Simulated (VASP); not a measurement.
## TaH4: single point with PBE

Crystal: TaH4.

```
CELL_PARAMETERS angstrom
3.65450 0.00000 0.00000
0.00000 3.65450 0.00000
0.00000 0.00000 5.02521
ATOMIC_POSITIONS crystal
Ta 0.00000 0.00000 0.00000
Ta 0.50000 0.50000 0.50000
H 0.17852 0.17852 0.32500
H 0.82148 0.82148 0.32500
H 0.32148 0.67852 0.82500
H 0.67852 0.32148 0.82500
H 0.32148 0.67852 0.17500
H 0.67852 0.32148 0.17500
H 0.17852 0.17852 0.67500
H 0.82148 0.82148 0.67500
```

The cell was generated, and may not be a known phase.

```json
{
 "Program": "VASP 6.6.1",
 "Task": "single point",
 "Functional": "PBE",
 "Potentials or basis": "VASP PAW PBE potentials, release 64 (Ta_pv, H)",
 "Cutoff": "500 eV",
 "k mesh": "3 × 3 × 2",
 "Occupations": "gaussian, width 0.15 eV",
 "Spin": "no spin polarisation",
 "Dipole correction": "no",
 "Further INCAR settings": "ALGO = Normal; EDIFF = 1e-06; NBANDS = 26"
}
```

The pressure is -0.2 GPa, the largest force is 0.017 eV/Å and the band gap on the k mesh is zero (bands 15 and 16 overlap by 2.63 eV).

Forces on the atoms (eV/Å):
```
Ta   0.000  0.000  0.000
Ta   0.000  0.000  0.000
H   -0.009 -0.009 -0.011
H    0.009  0.009 -0.011
H    0.009 -0.009 -0.011
H   -0.009  0.009 -0.011
H    0.009 -0.009  0.011
H   -0.009  0.009  0.011
H   -0.009 -0.009  0.011
H    0.009  0.009  0.011
```

Stress tensor (GPa, compression positive):
```
-0.22  0.00  0.00
 0.00 -0.22  0.00
 0.00  0.00 -0.03
```

Levels at points of the mesh, in eV from the Fermi level:
```tsv
k point	band 11	band 12	band 13	band 14	band 15	band 16	band 17	band 18	band 19	band 20
(0.00, 0.00, 0.00)	-4.17	-2.66	-2.31	-2.31	-0.43	-0.26	0.45	1.47	1.65	1.99
(0.00, 0.00, 0.50)	-3.96	-3.96	-2.90	-2.90	-1.68	-1.68	0.39	0.39	4.51	4.51
```

Run time: 12 s on 1 thread of Intel(R) Xeon(R) Processor (Emerald Rapids) (shared host), peak memory 0.17 GiB.

Caveat: the k points lie up to 0.63 Å⁻¹ apart, too coarse for converged energies and pressures of a metal; spin-orbit coupling is left out, which moves the levels of the heavy elements.
